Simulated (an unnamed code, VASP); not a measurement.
Te2Mo: VASP beside the unnamed code

Contents of INCAR:

```
SYSTEM = Te2Mo
PREC = Accurate ; ENCUT = 500
EDIFF = 1E-6 ; ISMEAR = -1
SIGMA = 0.02 ; LREAL = .FALSE.
LASPH = .TRUE. ; NELM = 120
ALGO = Normal ; ISIF = 2
LWAVE = .FALSE. ; LCHARG = .FALSE.
GGA = PE ; NBANDS = 20
GGA_COMPAT = .FALSE.
```

Contents of KPOINTS:

```
Automatic mesh
0
G
  8 8 8
  0 0 0
```

File POSCAR:

```
Te2Mo
1.0
    1.8697039429      1.0238775251      7.1041366953
   -1.8697039429      1.0238775251      7.1041366953
    0.0000000000     -2.0477550503      7.1041366953
Mo Te
1 2
Direct
   -0.0026988449     -0.0026988449      0.0053369148
    0.4174792230      0.4174792230      0.4128060777
    0.2518862885      0.2518862885      0.2485236741
```

Input for the unnamed code:

```yaml
crystal:
  lattice:
    - [1.8697039429, 1.0238775251, 7.1041366953]
    - [-1.8697039429, 1.0238775251, 7.1041366953]
    - [0.0, -2.0477550503, 7.1041366953]
  atoms:
    - { symbol: Mo, position: [-0.0026988449, -0.0026988449, 0.0053369148] }
    - { symbol: Te, position: [0.417479223, 0.417479223, 0.4128060777] }
    - { symbol: Te, position: [0.2518862885, 0.2518862885, 0.2485236741] }
kpoints:
  mp_grid: { grid: [8, 8, 8] }
  band_path:
    path:
      - [0.0, 0.0, 0.0]
      - [-0.5, -0.5, -0.5]
      - [-0.5, -0.18051451, -0.81948549]
      - [-0.18051451, 0.18051451, -0.5]
      - [0.0, 0.0, -0.5]
      - [0.0, 0.340257255, -0.340257255]
      - [-0.340257255, 0.0, -0.659742745]
      - [-0.5, 0.0, -0.5]
      - [0.0, 0.204154353, -0.204154353]
      - [-0.162463059, 0.162463059, -0.5]
    npoints: 1
hamiltonian:
  xc: pbe
scf:
  occupations: { method: fermi_dirac, width: 0.02 }
  n_extra_bands: 4
output:
  forces: true
  stress: true
  eigenvalues: true
```

Change from the starting cell: uniaxial_x strain +5.4%.

Alike in both runs: task single point; functional PBE; k mesh 8 × 8 × 8; occupations fermi-dirac, width 0.02 eV; no spin polarisation.

```csv
,VASP,unnamed code
version,VASP 6.6.1,unnamed code
potentials or method,"VASP PAW PBE potentials, release 64 (Mo_sv, Te)","plane waves, PAW"
plane-wave cutoff (eV),500,420
valence electrons in the cell,26,46
```

```tsv
	VASP	unnamed code	unnamed code less VASP
pressure (GPa)	-0.7	-0.8	-0.03
traceless stress, the component that is largest in VASP (GPa)	-3.08	-3.06	+0.021
rms of the force components (eV/Å)	0.091	0.084	-0.0067
```

Atom by atom the forces differ by 0.007 eV/Å (rms over components). VASP's potentials hold 26 valence electrons a cell and the unnamed code's 46, so a difference there can come from the potentials and not from the codes.

Neither program's run includes spin-orbit coupling.
